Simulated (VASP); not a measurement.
# Ga (Cmce) in VASP: a series of runs

Runs on Ga. Level: PBE. Tasks: single point.

All numbers are computed with VASP 6.6.1; they aren't measurements. Logs are shortened: lines on timing, memory, paths and dates and some standing lists are left out, and cuts for length are marked.

## Step 1: The cell of the first run

It takes space group Cmce (No. 64, orthorhombic). The conventional cell has a = 4.622 Å, b = 7.746 Å, c = 4.546 Å, α = 90.00°, β = 90.00°, γ = 90.00°. Within 3.3 Å of Ga (site symmetry m) lie 7 Ga at 2.53 to 2.84 Å.

## Step 2: Single point, PBE

The input, INCAR:

```
ALGO = Normal ; EDIFF = 1E-6
ENCUT = 520 ; GGA = PE
ISIF = 2 ; ISMEAR = 0
LASPH = True ; LCHARG = True
LELF = True ; LREAL = False
LVHAR = True ; LWAVE = False
NBANDS = 34 ; NELM = 100
PREC = Accurate ; SIGMA = 0.3
```

The input, KPOINTS:

```
k-points
0
Gamma
  8 8 7
```

The input, POSCAR:

```
Ga
1.0
    2.3107968683     -3.8729233244      0.0000000000
    2.3107968683      3.8729233244      0.0000000000
    0.0000000000      0.0000000000      4.5463111460
Ga
4
Direct
    0.8442122196      0.1557877804      0.0839449706
    0.6557877804      0.3442122196      0.5839449706
    0.1557877804      0.8442122196      0.9160550294
    0.3442122196      0.6557877804      0.4160550294
```

Potentials or basis: VASP PAW PBE potentials, release 64 (Ga_d).

Launch:

```bash
> cat potpaw_PBE.64/Ga_d/POTCAR > POTCAR
> mpirun -np 1 vasp_std > vasp.out
```

OUTCAR:

```text
EDIFF = 1E-6
   ENCUT = 520
   GGA = PE
   ISIF = 2
   ISMEAR = 0
   LASPH = True
   LREAL = False
   NELM = 100
   PREC = Accurate

 ion  position               nearest neighbor table
   1  0.844  0.156  0.084-   3 2.53   2 2.70   2 2.70   4 2.76   4 2.76   3 2.84   3 2.84
   2  0.656  0.344  0.584-   4 2.53   1 2.70   1 2.70   3 2.76   3 2.76   4 2.84   4 2.84
   3  0.156  0.844  0.916-   1 2.53   4 2.70   4 2.70   2 2.76   2 2.76   1 2.84   1 2.84
   4  0.344  0.656  0.416-   2 2.53   3 2.70   3 2.70   1 2.76   1 2.76   2 2.84   2 2.84

  LATTYP: Found a base centered orthorhombic cell.
 ALAT       =     4.6215937366
 B/A-ratio  =     1.6760120189
 C/A-ratio  =     0.9837106862

  Lattice vectors:

 A1 = (   2.3107968683,  -3.8729233244,   0.0000000000)
 A2 = (   2.3107968683,   3.8729233244,   0.0000000000)
 A3 = (   0.0000000000,   0.0000000000,   4.5463111460)

Analysis of symmetry for initial positions (statically):
=====================================================================
 Subroutine PRICEL returns:
 Original cell was already a primitive cell.

 Routine SETGRP: Setting up the symmetry group for a
 base centered orthorhombic supercell.

 Subroutine GETGRP returns: Found  8 space group operations
 (whereof  4 operations were pure point group operations)
 out of a pool of  8 trial point group operations.

The static configuration has the point symmetry C_2h.
 The point group associated with its full space group is D_2h.

Analysis of symmetry for dynamics (positions and initial velocities):
=====================================================================
 Subroutine PRICEL returns:
 Original cell was already a primitive cell.

 Routine SETGRP: Setting up the symmetry group for a
 base centered orthorhombic supercell.

 Subroutine GETGRP returns: Found  8 space group operations
 (whereof  4 operations were pure point group operations)
 out of a pool of  8 trial point group operations.

The dynamic configuration has the point symmetry C_2h.
 The point group associated with its full space group is D_2h.

 Subroutine INISYM returns: Found  8 space group operations
 (whereof  4 operations are pure point group operations),
 and found     1 'primitive' translations

----------------------------------------------------------------------------------------

                                     Primitive cell

  volume of cell :      81.3748

  direct lattice vectors                    reciprocal lattice vectors
     2.310796868 -3.872923324  0.000000000     0.216375575 -0.129101446  0.000000000
     2.310796868  3.872923324  0.000000000     0.216375575  0.129101446  0.000000000
     0.000000000  0.000000000  4.546311146     0.000000000  0.000000000  0.219958548

  length of vectors
     4.509913219  4.509913219  4.546311146     0.251963435  0.251963435  0.219958548

  position of ions in fractional coordinates (direct lattice)
     0.844212220  0.155787780  0.083944971
     0.655787780  0.344212220  0.583944971
     0.155787780  0.844212220  0.916055029
     0.344212220  0.655787780  0.416055029

  ion indices of the primitive-cell ions
   primitive index   ion index
                 1           1
                 2           2
                 3           3
                 4           4

----------------------------------------------------------------------------------------

 KPOINTS: k-points

Automatic generation of k-mesh.
 Grid dimensions read from file:
 generate k-points for:    8    8    7

 Generating k-lattice:

  Cartesian coordinates                     Fractional coordinates (reciprocal lattice)
     0.027046947 -0.016137681  0.000000000     0.125000000  0.000000000  0.000000000
     0.027046947  0.016137681  0.000000000     0.000000000  0.125000000  0.000000000
     0.000000000  0.000000000  0.031422650     0.000000000  0.000000000  0.142857143

  Length of vectors
     0.031495429  0.031495429  0.031422650

  Shift w.r.t. Gamma in fractional coordinates (k-lattice)
     0.000000000  0.000000000  0.000000000

 Subroutine IBZKPT returns following result:
 ===========================================

 Found     84 irreducible k-points:

 Following reciprocal coordinates:
            Coordinates               Weight
  0.000000  0.000000  0.000000      1.000000
  0.125000  0.000000  0.000000      4.000000
  0.250000  0.000000  0.000000      4.000000
  0.375000 -0.000000  0.000000      4.000000
  0.500000  0.000000  0.000000      2.000000
  0.125000  0.125000  0.000000      2.000000
[... 16 lines left out ...]
  0.125000  0.000000  0.142857      8.000000
  0.250000  0.000000  0.142857      8.000000
 [... further k-points ...]
   k-points           NKPTS =     84   k-points in BZ     NKDIM =     84   number of bands    NBANDS=     34
   number of dos      NEDOS =    301   number of ions     NIONS =      4
   total plane-waves  NPLWV =  46656
   dimension x,y,z NGX =    36 NGY =   36 NGZ =   36
   dimension x,y,z NGXF=    72 NGYF=   72 NGZF=   72
   ions per type =               4
   NGX,Y,Z   is equivalent  to a cutoff of  13.27, 13.27, 13.16 a.u.
   NGXF,Y,Z  is equivalent  to a cutoff of  26.54, 26.54, 26.33 a.u.
 SYSTEM =  unknown system
   PREC   = accura    normal or accurate (medium, high low for compatibility)
   ISTART =      0    job   : 0-new  1-cont  2-samecut
   ICHARG =      2    charge: 1-file 2-atom 10-const
   ISPIN  =      1    spin polarized calculation?
   LNONCOLLINEAR =      F non collinear calculations
   LSORBIT =      F    spin-orbit coupling
   LASPH  =      T    aspherical Exc in radial PAW
   ENCUT  =  520.0 eV  38.22 Ry    6.18 a.u.   8.39  8.39  8.45*2*pi/ulx,y,z
   NELM   =    100;   NELMIN=  2; NELMDL= -5     # of ELM steps
   EDIFF  = 0.1E-05   stopping-criterion for ELM
   LREAL  =      F    real-space projection
   EDIFFG = 0.1E-04   stopping-criterion for IOM
   NSW    =      0    number of steps for IOM
   IBRION =     -1    ionic relax: 0-MD 1-quasi-New 2-CG
   NFREE  =      0    steps in history (QN), initial steepest desc. (CG)
   ISIF   =      2    stress and relaxation
   ISYM   =      2    0-nonsym 1-usesym 2-fastsym
   POTIM  = 0.5000    time-step for ionic-motion
   TEBEG  =    0.0;   TEEND  =   0.0 temperature during run
   PSTRESS=    0.0 pullay stress
   NELECT =      52.0000    total number of electrons
   NUPDOWN=      -1.0000    fix difference up-down
   EMIN   =  10.00;   EMAX   =-10.00  energy-range for DOS
   EFERMI =   0.00;   METHOD = LEGACY
   ISMEAR =     0;   SIGMA  =   0.30  broadening in eV -4-tet -1-fermi 0-gaus
   EFERMI_NEDOS =   21; number of points for ismear=-14 and -15
   IALGO  =     38    algorithm
   IMIX   =      4    mixing-type and parameters
     AMIX     =   0.40;   BMIX     =  1.00
     AMIX_MAG =   1.60;   BMIX_MAG =  1.00
  volume/ion in A,a.u.               =      20.34       137.29
  Fermi-wavevector in a.u.,A,eV,Ry     =   1.410087  2.664679 27.053093  1.988346
  Thomas-Fermi vector in A             =   2.532077
   LORBIT       =      0    0 simple, 1 ext, 2 COOP (PROOUT), +10 PAW based schemes
   GGA     = PE    functional components
   LHFCALC =     F    Hartree Fock is set to
   AEXX    =    0.0000 exact exchange contribution
   IVDW    =     0    specifies the selected vdW correction
   LEPSILON=     F    determine dielectric tensor
   LRPA    =     F    only Hartree local field effects (RPA)
 non-spin polarized calculation
 Gauss-broadening in eV      SIGMA  =   0.30
  energy-cutoff  :      520.00
  volume of cell :       81.37
 maximum number of plane-waves:      2211
 NGX is ok and might be reduce to    36

 number of electron      52.0000004 magnetization

 Free energy of the ion-electron system (eV)
  ---------------------------------------------------
  ext. energy  EPLUGINS =         0.00000000
  ---------------------------------------------------
  free energy    TOTEN  =       -11.64469312 eV

  energy without entropy =      -11.59895144  energy(sigma->0) =      -11.62182228

 E-fermi :   4.7060     XC(G=0): -10.4643

 val. band max:        4.6791403916   @ k =  -0.3750   0.2500   0.1429
 cond. band min:       4.7356522388   @ k =  -0.2500   0.2500   0.2857
 fundamental gap:      0.0565118472
 Fermi energy:         4.7059721404

 k-point     1 :       0.0000    0.0000    0.0000
  band No.  band energies     occupation
      1     -10.3871      2.00000
      2     -10.3863      2.00000
      3     -10.3644      2.00000
      4     -10.3452      2.00000
      5     -10.3150      2.00000
      6     -10.2982      2.00000
[... 26 lines left out ...]
     33      11.4250      0.00000
     34      11.9308      0.00000

 k-point     2 :       0.1250    0.0000    0.0000
  band No.  band energies     occupation
      1     -10.3890      2.00000
      2     -10.3811      2.00000
      3     -10.3673      2.00000
      4     -10.3508      2.00000
      5     -10.3065      2.00000
      6     -10.2947      2.00000
[... 26 lines left out ...]
     33      11.3245      0.00000
     34      12.1096      0.00000

 k-point     3 :       0.2500    0.0000    0.0000
  band No.  band energies     occupation
      1     -10.3895      2.00000
      2     -10.3756      2.00000
      3     -10.3675      2.00000
      4     -10.3592      2.00000
      5     -10.3056      2.00000
      6     -10.2789      2.00000
[... 26 lines left out ...]
     33      10.6789      0.00000
     34      11.6420      0.00000
[... 704 lines left out ...]
 k-point    23 :       0.1250    0.0000    0.1429
  band No.  band energies     occupation
      1     -10.3991      2.00000
      2     -10.3742      2.00000
      3     -10.3577      2.00000
      4     -10.3546      2.00000
      5     -10.3091      2.00000
      6     -10.2874      2.00000
[... 26 lines left out ...]
     33      10.3464      0.00000
     34      11.7345      0.00000

 k-point    24 :       0.2500    0.0000    0.1429
  band No.  band energies     occupation
      1     -10.3967      2.00000
      2     -10.3815      2.00000
      3     -10.3677      2.00000
      4     -10.3438      2.00000
      5     -10.3087      2.00000
      6     -10.2882      2.00000
[... 26 lines left out ...]
     33      10.2929      0.00000
     34      12.6321      0.00000

 [... further k-points ...]

------------------------ aborting loop because EDIFF is reached ----------------------------------------

  FORCE on cell =-STRESS in cart. coord.  units (eV):
  Direction    XX          YY          ZZ          XY          YZ          ZX
  --------------------------------------------------------------------------------------
  -------------------------------------------------------------------------------------
  Total        0.0640448      0.0531450      0.0748836      0.0000000      0.0000000      0.0000000
  in kB        1.2609692      1.0463656      1.4743736      0.0000000      0.0000000      0.0000000
  external PRESSURE =       1.2605695 kB  Pullay stress =       0.0000000 kB

 VOLUME and BASIS-vectors are now :
 -----------------------------------------------------------------------------
  energy-cutoff  :      520.00
  volume of cell :       81.37
      direct lattice vectors                 reciprocal lattice vectors
     2.310796868 -3.872923324  0.000000000     0.216375575 -0.129101446  0.000000000
     2.310796868  3.872923324  0.000000000     0.216375575  0.129101446  0.000000000
     0.000000000  0.000000000  4.546311146     0.000000000  0.000000000  0.219958548

 POSITION                                       TOTAL-FORCE (eV/Angst)
 -----------------------------------------------------------------------------------
      2.31080     -2.66622      0.38164         0.000000      0.010269     -0.001083
      2.31080     -1.20671      2.65480         0.000000     -0.010269     -0.001083
      2.31080      2.66622      4.16467         0.000000     -0.010269      0.001083
      2.31080      1.20671      1.89152         0.000000      0.010269      0.001083
 -----------------------------------------------------------------------------------
    total drift:                                0.000000      0.000000     -0.000000

  FREE ENERGIE OF THE ION-ELECTRON SYSTEM (eV)
  ---------------------------------------------------
  free  energy   TOTEN  =       -11.6446931182 eV

  energy  without entropy=      -11.5989514362  energy(sigma->0) =      -11.62182228
```

Wall time 3.9 min (1 thread of AMD EPYC 7R13 (Zen 3), shared host); peak memory 0.28 GiB.

Results:

* Free energy: -11.6447 eV
* Pressure: 0.1 GPa
* Largest force: 0.010 eV/Å
* Band gap on the k mesh: zero (bands 26 and 27 overlap by 0.88 eV)

Forces in eV/Å, atoms in the order of the input:
```
Ga   0.000  0.010 -0.001
Ga   0.000 -0.010 -0.001
Ga   0.000 -0.010  0.001
Ga   0.000  0.010  0.001
```

Caveat: so wide a smearing shifts energies and pressures.

[end of part 1 of 2]

The gap in the log of VASP goes by the Fermi energy; the results here count the filled bands.